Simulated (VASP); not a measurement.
# Ti6O (Fm-3m) in VASP: single point with PBE

Aim: the single point of Ti6O with PBE.

Everything below comes from runs of VASP 6.6.1. Logs are shortened: lines on timing, memory, paths and dates and some standing lists are left out, and cuts for length are marked.

## Step 1: The cell of the first run

Symmetry: Fm-3m, No. 225, cubic system. The conventional cell has a = 7.434 Å, b = 7.434 Å, c = 7.434 Å, α = 90.00°, β = 90.00°, γ = 90.00°. Within 2.0 Å of Ti (site symmetry 4mm) lie 1 O at 1.46 Å. O (site symmetry m-3m) has 6 Ti at 1.46 Å within 2.0 Å.

## Step 2: Single point, PBE, collinear spin, ferromagnetic start

The input, INCAR:

```
SYSTEM = Ti6O
PREC = Accurate
ENCUT = 520
EDIFF = 1E-7
ISMEAR = 0
SIGMA = 0.1
LREAL = .False.
LASPH = .True.
NELM = 150
ALGO = Normal
ISIF = 2
LWAVE = .False.
LCHARG = .False.
ISPIN = 2
MAGMOM = 1 1 1 1 1 1 0
LORBIT = 11
LMAXMIX = 4
GGA = PE
NBANDS = 52
```

The input, KPOINTS:

```
Automatic mesh
0
Gamma
  4 4 4
  0 0 0
```

The input, POSCAR:

```
Ti6O
1.0
    0.0000000000      3.7167726300      3.7167726300
    3.7167726300      0.0000000000      3.7167726300
    3.7167726300      3.7167726300      0.0000000000
Ti O
6 1
Direct
    0.8031808300      0.1968191700      0.1968191700
    0.1968191700      0.8031808300      0.8031808300
    0.1968191700      0.8031808300      0.1968191700
    0.8031808300      0.1968191700      0.8031808300
    0.1968191700      0.1968191700      0.8031808300
    0.8031808300      0.8031808300      0.1968191700
    0.0000000000      0.0000000000      0.0000000000
```

Potentials or basis: VASP PAW PBE potentials, release 64 (Ti_sv, O).

The run is started by

```bash
cat potpaw_PBE.64/Ti_sv/POTCAR potpaw_PBE.64/O/POTCAR > POTCAR
mpirun -np 1 vasp_std > vasp.out
```

OUTCAR:

```text
SYSTEM = Ti6O
   PREC = Accurate
   ENCUT = 520
   EDIFF = 1E-7
   ISMEAR = 0
   LREAL = .False.
   LASPH = .True.
   NELM = 150
   ISIF = 2
   ISPIN = 2
   LORBIT = 11
   GGA = PE

 ion  position               nearest neighbor table
   1  0.803  0.197  0.197-   7 1.46   4 2.07   5 2.07   6 2.07   3 2.07
   2  0.197  0.803  0.803-   7 1.46   4 2.07   5 2.07   6 2.07   3 2.07
   3  0.197  0.803  0.197-   7 1.46   2 2.07   5 2.07   6 2.07   1 2.07
   4  0.803  0.197  0.803-   7 1.46   2 2.07   5 2.07   6 2.07   1 2.07
   5  0.197  0.197  0.803-   7 1.46   2 2.07   3 2.07   4 2.07   1 2.07
   6  0.803  0.803  0.197-   7 1.46   2 2.07   3 2.07   4 2.07   1 2.07
   7  0.000  0.000  0.000-   1 1.46   2 1.46   3 1.46   4 1.46   5 1.46   6 1.46

  LATTYP: Found a face centered cubic cell.
 ALAT       =     7.4335452600

  Lattice vectors:

 A1 = (   0.0000000000,   3.7167726300,   3.7167726300)
 A2 = (   3.7167726300,   0.0000000000,   3.7167726300)
 A3 = (   3.7167726300,   3.7167726300,   0.0000000000)

Analysis of symmetry for initial positions (statically):
=====================================================================
 Subroutine PRICEL returns:
 Original cell was already a primitive cell.

 Routine SETGRP: Setting up the symmetry group for a
 face centered cubic supercell.

 Subroutine GETGRP returns: Found 48 space group operations
 (whereof 48 operations were pure point group operations)
 out of a pool of 48 trial point group operations.

The static configuration has the point symmetry O_h .

Analysis of symmetry for dynamics (positions and initial velocities):
=====================================================================
 Subroutine PRICEL returns:
 Original cell was already a primitive cell.

 Routine SETGRP: Setting up the symmetry group for a
 face centered cubic supercell.

 Subroutine GETGRP returns: Found 48 space group operations
 (whereof 48 operations were pure point group operations)
 out of a pool of 48 trial point group operations.

The dynamic configuration has the point symmetry O_h .

Analysis of structural, dynamic, and magnetic symmetry:
=====================================================================
 Subroutine PRICEL returns:
 Original cell was already a primitive cell.

 Routine SETGRP: Setting up the symmetry group for a
 face centered cubic supercell.

 Subroutine GETGRP returns: Found 48 space group operations
 (whereof 48 operations were pure point group operations)
[... 131 lines left out ...]
   NGX = 19   NGY = 19   NGZ = 19

 number of electron      78.0000005 magnetization       4.1498650

 Free energy of the ion-electron system (eV)
  ---------------------------------------------------
  ext. energy  EPLUGINS =         0.00000000
  ---------------------------------------------------
  free energy    TOTEN  =        -6.35250720 eV

  energy without entropy =       -6.28683475  energy(sigma->0) =       -6.31967098

 E-fermi :   8.6281     XC(G=0): -11.1682

 val. band max:        8.6173153132   @ k =   0.5000   0.2500   0.0000
 cond. band min:       8.6510307702   @ k =   0.2500   0.0000   0.0000
 fundamental gap:      0.0337154570
 Fermi energy:         8.6280513906

 spin component 1

 k-point     1 :       0.0000    0.0000    0.0000
  band No.  band energies     occupation
      1     -50.8817      1.00000
      2     -48.6582      1.00000
      3     -48.6582      1.00000
      4     -48.6582      1.00000
      5     -47.6233      1.00000
      6     -47.6233      1.00000
[... 421 lines left out ...]
     50      11.7613      0.00000
     51      11.7613      0.00000
 Fermi energy:         8.6280513906

 spin component 2

 k-point     1 :       0.0000    0.0000    0.0000
  band No.  band energies     occupation
      1     -50.4032      1.00000
      2     -48.1587      1.00000
      3     -48.1587      1.00000
      4     -48.1587      1.00000
      5     -47.1208      1.00000
      6     -47.1208      1.00000
[... 421 lines left out ...]
     50      12.1802      0.00000
     51      12.1802      0.00000
 [bands above 51 left out]

------------------------ aborting loop because EDIFF is reached ----------------------------------------

  FORCE on cell =-STRESS in cart. coord.  units (eV):
  Direction    XX          YY          ZZ          XY          YZ          ZX
  --------------------------------------------------------------------------------------
  -------------------------------------------------------------------------------------
  Total      118.5564725    118.5564725    118.5564725     -0.0000000     -0.0000000      0.0000000
  in kB     1849.7280082   1849.7280082   1849.7280082     -0.0000000     -0.0000000      0.0000000
  external PRESSURE =    1849.7280082 kB  Pullay stress =       0.0000000 kB

 VOLUME and BASIS-vectors are now :
 -----------------------------------------------------------------------------
  energy-cutoff  :      520.00
  volume of cell :      102.69
      direct lattice vectors                 reciprocal lattice vectors
     0.000000000  3.716772630  3.716772630    -0.134525313  0.134525313  0.134525313
     3.716772630  0.000000000  3.716772630     0.134525313 -0.134525313  0.134525313
     3.716772630  3.716772630  0.000000000     0.134525313  0.134525313 -0.134525313

 POSITION                                       TOTAL-FORCE (eV/Angst)
 -----------------------------------------------------------------------------------
      1.46306      3.71677      3.71677        41.586538      0.000000      0.000000
      5.97048      3.71677      3.71677       -41.586538      0.000000      0.000000
      3.71677      1.46306      3.71677         0.000000     41.586538      0.000000
      3.71677      5.97048      3.71677         0.000000    -41.586538      0.000000
      3.71677      3.71677      1.46306         0.000000      0.000000     41.586538
      3.71677      3.71677      5.97048         0.000000      0.000000    -41.586538
      0.00000      0.00000      0.00000         0.000000      0.000000     -0.000000
 -----------------------------------------------------------------------------------
    total drift:                               -0.000000     -0.000000     -0.000000

  FREE ENERGIE OF THE ION-ELECTRON SYSTEM (eV)
  ---------------------------------------------------
  free  energy   TOTEN  =        -6.3525072017 eV

  energy  without entropy=       -6.2868347530  energy(sigma->0) =       -6.31967098

 total charge

# of ion       s       p       d       tot
------------------------------------------
    1        2.372   6.346   3.145  11.863
    2        2.372   6.346   3.145  11.863
    3        2.372   6.346   3.145  11.863
    4        2.372   6.346   3.145  11.863
    5        2.372   6.346   3.145  11.863
    6        2.372   6.346   3.145  11.863
    7        1.808   4.334   0.000   6.142
--------------------------------------------------
tot         16.039  42.413  18.868  77.321

 magnetization (x)

# of ion       s       p       d       tot
------------------------------------------
    1        0.039   0.038   0.540   0.617
    2        0.039   0.038   0.540   0.617
    3        0.039   0.038   0.540   0.617
    4        0.039   0.038   0.540   0.617
    5        0.039   0.038   0.540   0.617
    6        0.039   0.038   0.540   0.617
    7        0.002  -0.001   0.000   0.001
--------------------------------------------------
tot          0.235   0.226   3.241   3.702
```

Run time: 2.6 min. Hardware: 1 thread of Intel Xeon Platinum 8175M at 2.50GHz (Skylake/Cascade Lake), shared host; peak memory 0.3 GiB.

What came out:

```
Free energy                                           : -6.3525 eV
Pressure                                              : 185.0 GPa
Largest force                                         : 41.587 eV/Å
Net moment                                            : 4.15 μB per cell
Site moments                                          : Ti +0.62; O +0.00 μB
Valence electrons inside the program's atomic spheres : Ti 11.86; O 6.14
```

Forces on the atoms (eV/Å):
```
Ti   41.587   0.000   0.000
Ti  -41.587   0.000   0.000
Ti    0.000  41.587   0.000
Ti    0.000 -41.587   0.000
Ti    0.000   0.000  41.587
Ti    0.000   0.000 -41.587
O     0.000   0.000   0.000
```

Caveat: the k points lie up to 0.37 Å⁻¹ apart; forces of over 1 eV/Å act on the atoms, so gaps and moduli don't describe the material at rest.
